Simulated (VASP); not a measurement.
# Ru in VASP: electric field gradients with PBE

Aim: the electric field gradients of Ru with PBE.

All numbers are computed with VASP 6.6.1; they aren't measurements. Logs are shortened: lines on timing, memory, paths and dates and some standing lists are left out, and cuts for length are marked.

## 1. The cell of the first run

The cell holds a slab with vacuum, 1 atom: a = 2.379 Å, b = 2.379 Å, c = 16.000 Å, α = 90.00°, β = 90.00°, γ = 90.00°.

## 2. Electric field gradients, PBE

Input file INCAR:

```
SYSTEM = Ru
ALGO = Normal ; DIPOL = 0.5 0.5 0.500
EDIFF = 1E-8 ; ENCUT = 400
GGA = PE ; GGA_COMPAT = .False.
IDIPOL = 3 ; ISIF = 2
ISMEAR = -1 ; LASPH = .True.
LCHARG = .False. ; LDIPOL = .True.
LEFG = .True. ; LREAL = .False.
LWAVE = .False. ; NBANDS = 13
NELM = 120 ; NELMDL = -8
PREC = Accurate ; SIGMA = 0.02
```

Input file KPOINTS:

```
k-points
0
Gamma
  14 14 1
  0 0 0
```

Input file POSCAR:

```
Ru
1.0
    2.3788461783      0.0000000000      0.0000000000
    0.0000000000      2.3788461783      0.0000000000
    0.0000000000      0.0000000000     16.0000000000
Ru
1
Direct
    0.0000000000      0.0000000000      0.5000000000
```

Potentials or basis: VASP PAW PBE potentials, release 64 (Ru_pv).

Run with:

```
> cat potpaw_PBE.64/Ru_pv/POTCAR > POTCAR
> mpirun -np 1 vasp_std > vasp.out
```

OUTCAR:

```text
SYSTEM = Ru
   EDIFF = 1E-8
   ENCUT = 400
   GGA = PE
   ISIF = 2
   ISMEAR = -1
   LASPH = .True.
   LREAL = .False.
   NELM = 120
   NELMDL = -8
   PREC = Accurate

 ion  position               nearest neighbor table
   1  0.000  0.000  0.500-

  LATTYP: Found a simple tetragonal cell.
 ALAT       =     2.3788461783
 C/A-ratio  =     6.7259498096

  Lattice vectors:

 A1 = (   2.3788461783,   0.0000000000,   0.0000000000)
 A2 = (   0.0000000000,   2.3788461783,   0.0000000000)
 A3 = (   0.0000000000,   0.0000000000,  16.0000000000)

Analysis of symmetry for initial positions (statically):
=====================================================================
 Subroutine PRICEL returns:
 Original cell was already a primitive cell.

 Routine SETGRP: Setting up the symmetry group for a
 simple tetragonal supercell.

 Subroutine GETGRP returns: Found 16 space group operations
 (whereof 16 operations were pure point group operations)
 out of a pool of 16 trial point group operations.

The static configuration has the point symmetry D_4h.

Analysis of symmetry for dynamics (positions and initial velocities):
=====================================================================
 Subroutine PRICEL returns:
 Original cell was already a primitive cell.

 Routine SETGRP: Setting up the symmetry group for a
 simple tetragonal supercell.

 Subroutine GETGRP returns: Found 16 space group operations
 (whereof 16 operations were pure point group operations)
 out of a pool of 16 trial point group operations.

The dynamic configuration has the point symmetry D_4h.

 Subroutine INISYM returns: Found 16 space group operations
 (whereof 16 operations are pure point group operations),
 and found     1 'primitive' translations

----------------------------------------------------------------------------------------

                                     Primitive cell

  volume of cell :      90.5425

  direct lattice vectors                    reciprocal lattice vectors
     2.378846178  0.000000000  0.000000000     0.420371863  0.000000000  0.000000000
     0.000000000  2.378846178  0.000000000     0.000000000  0.420371863  0.000000000
     0.000000000  0.000000000 16.000000000     0.000000000  0.000000000  0.062500000

  length of vectors
     2.378846178  2.378846178 16.000000000     0.420371863  0.420371863  0.062500000

  position of ions in fractional coordinates (direct lattice)
     0.000000000  0.000000000  0.500000000

  ion indices of the primitive-cell ions
   primitive index   ion index
                 1           1

----------------------------------------------------------------------------------------

 KPOINTS: k-points

Automatic generation of k-mesh.
 Grid dimensions read from file:
 generate k-points for:   14   14    1

 Generating k-lattice:

  Cartesian coordinates                     Fractional coordinates (reciprocal lattice)
     0.030026562  0.000000000  0.000000000     0.071428571  0.000000000  0.000000000
     0.000000000  0.030026562  0.000000000     0.000000000  0.071428571  0.000000000
     0.000000000  0.000000000  0.062500000     0.000000000  0.000000000  1.000000000

  Length of vectors
     0.030026562  0.030026562  0.062500000

  Shift w.r.t. Gamma in fractional coordinates (k-lattice)
     0.000000000  0.000000000  0.000000000

 Subroutine IBZKPT returns following result:
 ===========================================

 Found     36 irreducible k-points:

 Following reciprocal coordinates:
            Coordinates               Weight
  0.000000  0.000000  0.000000      1.000000
  0.071429  0.000000  0.000000      4.000000
  0.142857  0.000000  0.000000      4.000000
  0.214286  0.000000  0.000000      4.000000
  0.285714  0.000000  0.000000      4.000000
  0.357143  0.000000  0.000000      4.000000
[... 16 lines left out ...]
  0.285714  0.214286  0.000000      8.000000
  0.357143  0.214286  0.000000      8.000000
 [... further k-points ...]
   k-points           NKPTS =     36   k-points in BZ     NKDIM =     36   number of bands    NBANDS=     13
   number of dos      NEDOS =    301   number of ions     NIONS =      1
   total plane-waves  NPLWV =  27648
   dimension x,y,z NGX =    16 NGY =   16 NGZ =  108
   dimension x,y,z NGXF=    32 NGYF=   32 NGZF=  216
   ions per type =               1
   NGX,Y,Z   is equivalent  to a cutoff of  11.18, 11.18, 11.22 a.u.
   NGXF,Y,Z  is equivalent  to a cutoff of  22.36, 22.36, 22.44 a.u.
 SYSTEM =  Ru
   PREC   = accura    normal or accurate (medium, high low for compatibility)
   ISTART =      0    job   : 0-new  1-cont  2-samecut
   ICHARG =      2    charge: 1-file 2-atom 10-const
   ISPIN  =      1    spin polarized calculation?
   LNONCOLLINEAR =      F non collinear calculations
   LSORBIT =      F    spin-orbit coupling
   LASPH  =      T    aspherical Exc in radial PAW
   ENCUT  =  400.0 eV  29.40 Ry    5.42 a.u.   3.88  3.88 26.09*2*pi/ulx,y,z
   NELM   =    120;   NELMIN=  2; NELMDL= -8     # of ELM steps
   EDIFF  = 0.1E-07   stopping-criterion for ELM
   LREAL  =      F    real-space projection
   EDIFFG = 0.1E-06   stopping-criterion for IOM
   NSW    =      0    number of steps for IOM
   IBRION =     -1    ionic relax: 0-MD 1-quasi-New 2-CG
   NFREE  =      0    steps in history (QN), initial steepest desc. (CG)
   ISIF   =      2    stress and relaxation
   ISYM   =      2    0-nonsym 1-usesym 2-fastsym
   POTIM  = 0.5000    time-step for ionic-motion
   TEBEG  =    0.0;   TEEND  =   0.0 temperature during run
   PSTRESS=    0.0 pullay stress
   NELECT =      14.0000    total number of electrons
   NUPDOWN=      -1.0000    fix difference up-down
   EMIN   =  10.00;   EMAX   =-10.00  energy-range for DOS
   EFERMI =   0.00;   METHOD = LEGACY
   ISMEAR =    -1;   SIGMA  =   0.02  broadening in eV -4-tet -1-fermi 0-gaus
   EFERMI_NEDOS =   21; number of points for ismear=-14 and -15
   IALGO  =     38    algorithm
   IMIX   =      4    mixing-type and parameters
     AMIX     =   0.40;   BMIX     =  1.00
     AMIX_MAG =   1.60;   BMIX_MAG =  1.00
  volume/ion in A,a.u.               =      90.54       611.01
  Fermi-wavevector in a.u.,A,eV,Ry     =   0.878685  1.660474 10.504889  0.772088
  Thomas-Fermi vector in A             =   1.998805
   LORBIT       =      0    0 simple, 1 ext, 2 COOP (PROOUT), +10 PAW based schemes
   GGA     = PE    functional components
   LHFCALC =     F    Hartree Fock is set to
   AEXX    =    0.0000 exact exchange contribution
   IVDW    =     0    specifies the selected vdW correction
   LEPSILON=     F    determine dielectric tensor
   LRPA    =     F    only Hartree local field effects (RPA)
 non-spin polarized calculation
  energy-cutoff  :      400.00
  volume of cell :       90.54
 maximum number of plane-waves:      1674
 NGX is ok and might be reduce to    16
   NGX =  7   NGY =  7   NGZ = 53

 dipolmoment           0.000000      0.000000     -0.000000 electrons x Angstroem

 number of electron      13.9999982 magnetization

 dipolmoment           0.000000      0.000000      0.000000 electrons x Angstroem

 Free energy of the ion-electron system (eV)
  ---------------------------------------------------
  ext. energy  EPLUGINS =         0.00000000
  ---------------------------------------------------
  free energy    TOTEN  =        -6.99086978 eV

  energy without entropy =       -6.98861108  energy(sigma->0) =       -6.98974043

 E-fermi :  -2.5886     XC(G=0):  -3.2709

 val. band max:       -2.6294549601   @ k =   0.2143   0.1429   0.0000
 cond. band min:      -2.5653131917   @ k =   0.3571   0.3571   0.0000
 fundamental gap:      0.0641417684
 Fermi energy:        -2.5886051581

 k-point     1 :       0.0000    0.0000    0.0000
  band No.  band energies     occupation
      1     -45.2896      2.00000
      2     -44.7996      2.00000
      3     -44.7996      2.00000
      4      -8.4733      2.00000
      5      -8.4243      2.00000
      6      -4.9736      2.00000
      7      -1.6662      0.00000
      8      -1.5959      0.00000
      9      -1.5959      0.00000
     10      -0.1160      0.00000
     11       2.4281      0.00000
     12       3.0955      0.00000
     13       3.6369      0.00000

 k-point     2 :       0.0714    0.0000    0.0000
  band No.  band energies     occupation
      1     -45.2800      2.00000
      2     -44.8873      2.00000
      3     -44.7921      2.00000
      4      -8.3877      2.00000
      5      -8.1332      2.00000
      6      -4.8915      2.00000
      7      -2.5635      0.44279
      8      -1.5718      0.00000
      9      -0.8072      0.00000
     10      -0.3136      0.00000
     11       2.5589      0.00000
     12       3.2616      0.00000
     13       3.7665      0.00000

 k-point     3 :       0.1429    0.0000    0.0000
  band No.  band energies     occupation
      1     -45.2528      2.00000
      2     -45.1294      2.00000
      3     -44.7711      2.00000
      4      -8.2171      2.00000
      5      -7.2170      2.00000
      6      -4.6500      2.00000
      7      -3.5793      2.00000
      8      -1.5037      0.00000
      9      -0.8362      0.00000
     10      -0.0206      0.00000
     11       2.9504      0.00000
     12       3.7334      0.00000
     13       4.1546      0.00000
[... 305 lines left out ...]
 k-point    23 :       0.2857    0.2143    0.0000
  band No.  band energies     occupation
      1     -45.7593      2.00000
      2     -45.3563      2.00000
      3     -45.0972      2.00000
      4      -5.8739      2.00000
      5      -5.1474      2.00000
      6      -4.7863      2.00000
      7      -3.5537      2.00000
      8      -3.4637      2.00000
      9      -1.3311      0.00000
     10       3.5656      0.00000
     11       5.7215      0.00000
     12       6.8045      0.00000
     13       6.9132      0.00000

 k-point    24 :       0.3571    0.2143    0.0000
  band No.  band energies     occupation
      1     -46.0737      2.00000
      2     -45.3197      2.00000
      3     -45.0586      2.00000
      4      -6.1384      2.00000
      5      -5.7319      2.00000
      6      -4.5892      2.00000
      7      -3.3639      2.00000
      8      -2.8746      2.00000
      9       0.2522      0.00000
     10       4.7084      0.00000
     11       6.9047      0.00000
     12       8.0148      0.00000
     13       8.0917      0.00000

 [... further k-points ...]

------------------------ aborting loop because EDIFF is reached ----------------------------------------

 vacuum level on the upper side and lower side of the slab       (xc-potential included)        -0.089        -0.089

  FORCE on cell =-STRESS in cart. coord.  units (eV):
  Direction    XX          YY          ZZ          XY          YZ          ZX
  --------------------------------------------------------------------------------------
  -------------------------------------------------------------------------------------
  Total       -0.0444112     -0.0444112     -0.0885805      0.0000000      0.0000000      0.0000000
  in kB       -0.7858697     -0.7858697     -1.5674590      0.0000000      0.0000000      0.0000000
  external PRESSURE =      -1.0463995 kB  Pullay stress =       0.0000000 kB

 VOLUME and BASIS-vectors are now :
 -----------------------------------------------------------------------------
  energy-cutoff  :      400.00
  volume of cell :       90.54
      direct lattice vectors                 reciprocal lattice vectors
     2.378846178  0.000000000  0.000000000     0.420371863  0.000000000  0.000000000
     0.000000000  2.378846178  0.000000000     0.000000000  0.420371863  0.000000000
     0.000000000  0.000000000 16.000000000     0.000000000  0.000000000  0.062500000

 POSITION                                       TOTAL-FORCE (eV/Angst)
 -----------------------------------------------------------------------------------
      0.00000      0.00000      8.00000         0.000000      0.000000      0.000000
 -----------------------------------------------------------------------------------
    total drift:                               -0.000000      0.000000      0.000000

  FREE ENERGIE OF THE ION-ELECTRON SYSTEM (eV)
  ---------------------------------------------------
  free  energy   TOTEN  =        -6.9908697750 eV

  energy  without entropy=       -6.9886110847  energy(sigma->0) =       -6.98974043

 Electric field gradients (V/A^2)
---------------------------------------------------------------------
 ion       V_xx      V_yy      V_zz      V_xy      V_xz      V_yz
---------------------------------------------------------------------
   1       1.223     1.223    -2.447    -0.000    -0.000    -0.000
---------------------------------------------------------------------

 Electric field gradients after diagonalization (V/A^2)
 (convention: |V_zz| > |V_xx| > |V_yy|)
----------------------------------------------------------------------
 ion       V_xx      V_yy      V_zz     asymmetry (V_yy - V_xx)/ V_zz
----------------------------------------------------------------------
   1       1.223     1.223    -2.447       0.000
----------------------------------------------------------------------

           NMR quadrupolar parameters

 Cq : quadrupolar parameter    Cq=e*Q*V_zz/h
 eta: asymmetry parameters     (V_yy - V_xx)/ V_zz
 Q  : nuclear electric quadrupole moment in mb (millibarn)
----------------------------------------------------------------------
 ion       Cq(MHz)       eta       Q (mb)
----------------------------------------------------------------------
   1      -0.006       0.000       1.000
----------------------------------------------------------------------

 vacuum level on the upper side and lower side of the slab         2.754         2.754
```

Wall time 38 s (1 thread of Intel Xeon 8481C, shared host); peak memory 0.18 GiB.

Results:

| Property | Result |
| --- | --- |
| Free energy | -6.9909 eV |
| Band gap on the k mesh | zero (bands 7 and 8 overlap by 1.80 eV) |
| Largest electric field gradient by atom | Ru -2.4 V/Å² |

Levels at points of the mesh, in eV from the Fermi level:
| k point | band 4 | band 5 | band 6 | band 7 | band 8 | band 9 | band 10 | band 11 |
| --- | --- | --- | --- | --- | --- | --- | --- | --- |
| (0.00, 0.00, 0.00) | -5.88 | -5.84 | -2.38 | 0.92 | 0.99 | 0.99 | 2.47 | 5.02 |
| (0.50, 0.00, 0.00) | -4.52 | -4.17 | -0.70 | -0.20 | 1.50 | 2.59 | 7.50 | 8.99 |
| (0.50, 0.50, 0.00) | -6.49 | -2.80 | -2.80 | 0.70 | 4.84 | 9.91 | 9.91 | 11.04 |

Electric field gradients, principal values (V/Å²):
| atom | least | middle | greatest (by size) |
| --- | --- | --- | --- |
| 1 Ru | 1.223 | 1.223 | -2.447 |

Caveat: without QUAD_EFG the Cq values of the log hold for a quadrupole moment of 1 mb, not for the nuclei.

The gap in the log of VASP goes by the Fermi energy; the results here count the filled bands.